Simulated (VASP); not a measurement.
# Mg108O107 (a cell with a defect) in VASP: a series of runs, part 3 of 3

VASP 6.6.1. The steps go on from the part before.

### 5 Single point, PBEsol, collinear spin

The input, INCAR:

```
SYSTEM = Mg108O107
PREC = Accurate ; ENCUT = 520
EDIFF = 1E-6 ; ISMEAR = -1
SIGMA = 0.05 ; LREAL = Auto
LASPH = .True. ; NELM = 150
ALGO = Normal ; ISIF = 2
LWAVE = .False. ; LCHARG = .False.
ISPIN = 2 ; MAGMOM = 0 0 0 0 0 0 0 0 0 0 0 0 0 0 0 0 0 0 0 0 0 0 0 0 0 0 0 0 0 0 0 0 0 0 0 0 0 0 0 0 0 0 0 0 0 0 0 0 0 0 0 0 0 0 0 0 0 0 0 0 0 0 0 0 0 0 0 0 0 0 0 0 0 0 0 0 0 0 0 0 0 0 0 0 0 0 0 0 0 0 0 0 0 0 0 0 0 0 0 0 0 0 0 0 0 0 0 0 0 0 0 0 0 0 0 0 0 0 0 0 0 0 0 0 0 0 0 0 0 0 0 0 0 0 0 0 0 0 0 0 0 0 0 0 0 0 0 0.167 0.167 0 0 0 0 0 0 0 0 0 0 0 0 0 0 0 0 0 0 0 0 0 0 0 0 0 0.167 0 0 0.167 0 0 0 0 0 0 0 0 0 0 0 0 0 0 0 0 0 0 0 0 0 0 0 0.167 0 0 0 0 0 0 0 0 0.167 0 0 0 0
LORBIT = 11 ; GGA = PS
NBANDS = 546 ; NELECT = 859.0
LUSENCCL = .False.
```

The input, KPOINTS:

```
Automatic mesh
0
Gamma
  1 1 1
  0 0 0
```

The input, POSCAR:

```
Mg108O107
1.0
   12.6432110000      0.0000000000      0.0000000000
    0.0000000000     12.6432110000      0.0000000000
    0.0000000000      0.0000000000     12.6432110000
O Mg
107 108
Direct
    0.1665720000      0.9998470000      0.9997920000
    0.1665610000      0.9998450000      0.3331080000
    0.1665620000      0.9998480000      0.6664130000
    0.1665560000      0.3331880000      0.9997780000
    0.1665360000      0.3331650000      0.3331280000
    0.1665130000      0.3331850000      0.6664470000
[... 207 lines left out ...]
    0.6667560000      0.8335040000      0.4997710000
    0.6666430000      0.8332020000      0.8331710000
```

Started as:

```
> cat potpaw_PBE.64/O/POTCAR potpaw_PBE.64/Mg/POTCAR > POTCAR
> mpirun -np 1 vasp_gam > vasp.out
```

It took 12 min on 1 × NVIDIA H100 80GB with 1 thread of AMD EPYC 7R13 (Zen 3), shared host; peak memory 2.7 GiB.

It converged, with:

| Item | Value |
| --- | --- |
| Free energy | -1331.6193 eV |
| Largest force | 0.032 eV/Å |
| Net moment | 0.00 μB per cell |
| Valence electrons inside the program's atomic spheres | O 5.08; Mg 0.41 |

Levels at points of the mesh, in eV from the Fermi level:
Spin up:
```csv
k point,band 426,band 427,band 428,band 429,band 430,band 431,band 432,band 433,band 434,band 435
"(0.00, 0.00, 0.00)",-4.77,-4.77,-4.77,-2.29,0.00,1.46,1.46,1.46,1.77,1.77
```
Spin down:
| k point | band 427 | band 428 | band 429 | band 430 | band 431 | band 432 | band 433 | band 434 |
| --- | --- | --- | --- | --- | --- | --- | --- | --- |
| (0.00, 0.00, 0.00) | -4.77 | -4.77 | -2.29 | 0.00 | 1.46 | 1.46 | 1.46 | 1.77 |

Caveat: the k points lie up to 0.50 Å⁻¹ apart; the cell carries a net charge on a neutralising background, which shifts energy and pressure; the cell is charged against a uniform background, so pressure and absolute levels hang on convention; the PAW data sets were made with another functional, which shifts forces and pressure a little.

### 6 Relaxation of the atoms, PBEsol

The input, INCAR:

```
SYSTEM = Mg108O107
PREC = Accurate ; ENCUT = 520
EDIFF = 1E-7 ; ISMEAR = -1
SIGMA = 0.05 ; LREAL = Auto
LASPH = .True. ; NELM = 60
ALGO = Normal ; ISIF = 2
LWAVE = .False. ; LCHARG = .False.
GGA = PS ; IBRION = 2
NSW = 100 ; EDIFFG = -0.03
NELECT = 856.0 ; NCORE = 2
```

KPOINTS is that of step 5.

The input, POSCAR:

```
Mg108O107
1.0
   12.6432110000      0.0000000000      0.0000000000
    0.0000000000     12.6432110000      0.0000000000
    0.0000000000      0.0000000000     12.6432110000
O Mg
107 108
Direct
    0.1655400000      0.9977310000      0.9987370000
    0.1654300000      0.9988740000      0.3320990000
    0.1668300000      0.0001060000      0.6657240000
    0.1651160000      0.3357260000      0.9998270000
    0.1665060000      0.3319650000      0.3361670000
    0.1670470000      0.3325900000      0.6658390000
[... 207 lines left out ...]
    0.6659640000      0.8337240000      0.4974880000
    0.6675370000      0.8348160000      0.8363880000
```

Potentials or basis: VASP PAW PBE potentials, release 64 (O, Mg).

Started as:

```
> cat potpaw_PBE.64/O/POTCAR potpaw_PBE.64/Mg/POTCAR > POTCAR
> mpirun -np 8 vasp_gam > vasp.out
```

OUTCAR:

```text
SYSTEM = Mg108O107
   PREC = Accurate
   ENCUT = 520
   EDIFF = 1E-7
   ISMEAR = -1
   LREAL = Auto
   LASPH = .True.
   NELM = 60
   ISIF = 2
   GGA = PS
   IBRION = 2
   NSW = 100
   EDIFFG = -0.03
   NELECT = 856.0

 ion  position               nearest neighbor table
   1  0.166  0.998  0.999- 141 2.08 108 2.10 162 2.11 135 2.13 117 2.15 164 2.15
   2  0.165  0.999  0.332- 109 2.08 163 2.10 136 2.10 162 2.11 142 2.12 118 2.14
   3  0.167  0.000  0.666- 164 2.06 143 2.10 119 2.10 137 2.10 110 2.11 163 2.12
   4  0.165  0.336  1.000- 138 2.05 111 2.10 165 2.13 120 2.13 135 2.14 167 2.15
   5  0.167  0.332  0.336- 166 2.08 136 2.11 139 2.11 121 2.12 112 2.12 165 2.12
   6  0.167  0.333  0.666- 167 2.07 166 2.09 137 2.10 122 2.12 113 2.13 140 2.14
[... 303 lines left out ...]
 209  0.667  0.167  0.835-  46 2.07  75 2.08 101 2.11  78 2.12  48 2.13  93 2.14 126 2.95 153 2.97
                           185 2.98 144 2.98 128 2.98 182 2.98 176 2.99 146 2.99 173 3.00 155 3.00
 210  0.666  0.497  0.167-  76 2.03  94 2.08 102 2.09  49 2.13  50 2.13  79 2.15 129 2.91 174 2.92
                           156 2.98 130 2.98 147 2.99 183 3.00 148 3.00 177 3.01 186 3.02 157 3.03
 211  0.668  0.499  0.497-  50 2.04 103 2.05  77 2.11  80 2.14  51 2.16 157 2.92 187 2.95 158 2.96
                           131 2.96 130 2.98 148 2.98 184 2.98 133 2.99 149 3.00 178 3.00 175 3.00
 212  0.665  0.498  0.832-  78 2.07  51 2.07  95 2.10  81 2.11  49 2.11 104 2.14 149 2.94 129 2.95
                           131 2.95 158 2.98 176 2.98 134 2.98 147 2.99 185 3.00 179 3.00 132 3.01
 213  0.667  0.835  0.165-  73 2.09  52 2.09 105 2.09  96 2.10  53 2.12  79 2.12 159 2.94 180 2.94
                           127 2.95 126 2.96 132 2.97 160 2.98 177 2.99 186 2.99 133 2.99 171 2.99
 214  0.666  0.834  0.497-  53 2.09  80 2.10  97 2.11 106 2.11  74 2.12  54 2.13 133 2.90 160 2.94
                           151 2.95 172 2.98 178 2.98 187 2.98 127 2.98 181 2.98 152 3.00 134 3.01
 215  0.668  0.835  0.836-  52 2.06 107 2.11  98 2.12  75 2.12  81 2.15  54 2.16 132 2.95 159 2.96
                           188 2.96 126 2.96 150 2.96 173 2.97 161 2.97 182 2.97 128 2.98 179 3.00

  LATTYP: Found a simple cubic cell.
 ALAT       =    12.6432110000

  Lattice vectors:

 A1 = (  12.6432110000,   0.0000000000,   0.0000000000)
 A2 = (   0.0000000000,  12.6432110000,   0.0000000000)
 A3 = (   0.0000000000,   0.0000000000,  12.6432110000)

Analysis of symmetry for initial positions (statically):
=====================================================================
 Subroutine PRICEL returns:
 Original cell was already a primitive cell.

 Routine SETGRP: Setting up the symmetry group for a
 simple cubic supercell.

 Subroutine GETGRP returns: Found  1 space group operations
 (whereof  1 operations were pure point group operations)
 out of a pool of 48 trial point group operations.

The static configuration has the point symmetry C_1 .

Analysis of symmetry for dynamics (positions and initial velocities):
=====================================================================
 Subroutine PRICEL returns:
 Original cell was already a primitive cell.

 Routine SETGRP: Setting up the symmetry group for a
 simple cubic supercell.

 Subroutine GETGRP returns: Found  1 space group operations
 (whereof  1 operations were pure point group operations)
 out of a pool of 48 trial point group operations.

The dynamic configuration has the point symmetry C_1 .

 Subroutine INISYM returns: Found  1 space group operations
[... 62 lines left out ...]
   LASPH  =      T    aspherical Exc in radial PAW
   ENCUT  =  520.0 eV  38.22 Ry    6.18 a.u.  23.51 23.51 23.51*2*pi/ulx,y,z
   NELM   =     60;   NELMIN=  2; NELMDL= -5     # of ELM steps
   EDIFF  = 0.1E-06   stopping-criterion for ELM
   LREAL  =      T    real-space projection
   EDIFFG = -.3E-01   stopping-criterion for IOM
   NSW    =    100    number of steps for IOM
   IBRION =      2    ionic relax: 0-MD 1-quasi-New 2-CG
   NFREE  =      1    steps in history (QN), initial steepest desc. (CG)
   ISIF   =      2    stress and relaxation
   ISYM   =      2    0-nonsym 1-usesym 2-fastsym
   POTIM  = 0.5000    time-step for ionic-motion
   TEBEG  =    0.0;   TEEND  =   0.0 temperature during run
   PSTRESS=    0.0 pullay stress
   NELECT =     856.0000    total number of electrons
   NUPDOWN=      -1.0000    fix difference up-down
   EMIN   =  10.00;   EMAX   =-10.00  energy-range for DOS
   EFERMI =   0.00;   METHOD = LEGACY
   ISMEAR =    -1;   SIGMA  =   0.05  broadening in eV -4-tet -1-fermi 0-gaus
   EFERMI_NEDOS =   21; number of points for ismear=-14 and -15
   IALGO  =     38    algorithm
   IMIX   =      4    mixing-type and parameters
     AMIX     =   0.40;   BMIX     =  1.00
     AMIX_MAG =   1.60;   BMIX_MAG =  1.00
  volume/ion in A,a.u.               =       9.40        63.44
  Fermi-wavevector in a.u.,A,eV,Ry     =   1.229444  2.323312 20.565644  1.511532
  Thomas-Fermi vector in A             =   2.364331
   LORBIT       =      0    0 simple, 1 ext, 2 COOP (PROOUT), +10 PAW based schemes
   GGA     = PS    functional components
   LHFCALC =     F    Hartree Fock is set to
   AEXX    =    0.0000 exact exchange contribution
   IVDW    =     0    specifies the selected vdW correction
   LEPSILON=     F    determine dielectric tensor
   LRPA    =     F    only Hartree local field effects (RPA)
 conjugate gradient relaxation of ions
 non-spin polarized calculation
  energy-cutoff  :      520.00
  volume of cell :     2021.03
 maximum number of plane-waves:     27218
 NGX is ok and might be reduce to    96

--------------------------------------- Ionic step        1  -------------------------------------------

 number of electron     855.9999970 magnetization

 Free energy of the ion-electron system (eV)
  ---------------------------------------------------
  ext. energy  EPLUGINS =         0.00000000
  ---------------------------------------------------
  free energy    TOTEN  =     -1346.03795889 eV

  energy without entropy =    -1345.90222968  energy(sigma->0) =    -1345.97009429

------------------------ aborting loop because EDIFF is reached ----------------------------------------

  FORCE on cell =-STRESS in cart. coord.  units (eV):
  Direction    XX          YY          ZZ          XY          YZ          ZX
  --------------------------------------------------------------------------------------
  -------------------------------------------------------------------------------------
  Total      -18.0263182    -16.7451957    -17.7014046      0.1954113     -0.2114374      0.4402335
  in kB      -14.2904353    -13.2748204    -14.0328587      0.1549131     -0.1676178      0.3489969
  external PRESSURE =     -13.8660381 kB  Pullay stress =       0.0000000 kB
[... 728 lines left out ...]
  FREE ENERGIE OF THE ION-ELECTRON SYSTEM (eV)
  ---------------------------------------------------
  free  energy   TOTEN  =     -1349.5484056380 eV

  energy  without entropy=    -1349.5484056234  energy(sigma->0) =    -1349.54840563

[... ionic steps 4 to 7 ...]

--------------------------------------- Ionic step        8  -------------------------------------------

 number of electron     855.9999790 magnetization

------------------------ aborting loop because EDIFF is reached ----------------------------------------
[... 493 lines left out ...]
--------------------------------------- Ionic step       10  -------------------------------------------

 number of electron     855.9999787 magnetization

 Free energy of the ion-electron system (eV)
  ---------------------------------------------------
  ext. energy  EPLUGINS =         0.00000000
  ---------------------------------------------------
  free energy    TOTEN  =     -1350.14909450 eV

  energy without entropy =    -1350.14909450  energy(sigma->0) =    -1350.14909450

 E-fermi :   4.2608     XC(G=0): -11.2595

 val. band max:        3.0449040598   @ k =   0.0000   0.0000   0.0000
 cond. band min:       5.4572757082   @ k =   0.0000   0.0000   0.0000
 fundamental gap:      2.4123716484
 Fermi energy:         4.2608009365

 k-point     1 :       0.0000    0.0000    0.0000
  band No.  band energies     occupation
      1     -14.1788      2.00000
      2     -13.8172      2.00000
      3     -13.8157      2.00000
      4     -13.8145      2.00000
      5     -13.7979      2.00000
      6     -13.7967      2.00000
[... 432 lines left out ...]
    439      10.0471      0.00000
    440      10.5007      0.00000
 [bands above 440 left out]

------------------------ aborting loop because EDIFF is reached ----------------------------------------

  FORCE on cell =-STRESS in cart. coord.  units (eV):
  Direction    XX          YY          ZZ          XY          YZ          ZX
  --------------------------------------------------------------------------------------
  -------------------------------------------------------------------------------------
  Total      -17.1554130    -17.1374315    -17.2052324      0.0063614     -0.0315780      0.0411125
  in kB      -13.6000217    -13.5857668    -13.6395163      0.0050430     -0.0250336      0.0325921
  external PRESSURE =     -13.6084349 kB  Pullay stress =       0.0000000 kB
[... 230 lines left out ...]
  FREE ENERGIE OF THE ION-ELECTRON SYSTEM (eV)
  ---------------------------------------------------
  free  energy   TOTEN  =     -1350.1490944972 eV

  energy  without entropy=    -1350.1490944969  energy(sigma->0) =    -1350.14909450

 reached required accuracy - stopping structural energy minimisation
```

Run time: 38 min. Hardware: 8 MPI ranks of Intel Xeon Platinum 8559C (Emerald Rapids), shared host; peak memory 0.44 GiB.

Results:

| Property | Result |
| --- | --- |
| Free energy | -1350.1491 eV |
| Energy gained by relaxing | 19.1 meV/atom |
| Ionic steps | 10 |
| Largest force after relaxing | 0.029 eV/Å |

The path:
| step | energy change (eV) | largest force (eV/Å) | pressure (GPa) |
| --- | --- | --- | --- |
| 1 | 0.0000 | 2.8474 | -1.39 |
| 2 | -3.4125 | 1.0373 | -1.43 |
| 3 | -3.5104 | 1.0128 | -1.38 |
| 4 | -3.9834 | 0.3766 | -1.39 |
| 5 | -4.0007 | 0.2795 | -1.38 |
| 6 | -4.0829 | 0.1110 | -1.38 |
| 7 | -4.0862 | 0.1186 | -1.38 |
| 8 | -4.1057 | 0.0541 | -1.36 |
| 9 | -4.1061 | 0.0585 | -1.36 |
| 10 | -4.1111 | 0.0292 | -1.36 |

Caveat: the k points lie up to 0.50 Å⁻¹ apart; the cell carries a net charge on a neutralising background, which shifts energy and pressure; the cell is charged against a uniform background, so pressure and absolute levels hang on convention; the PAW data sets were made with another functional, which shifts forces and pressure a little.
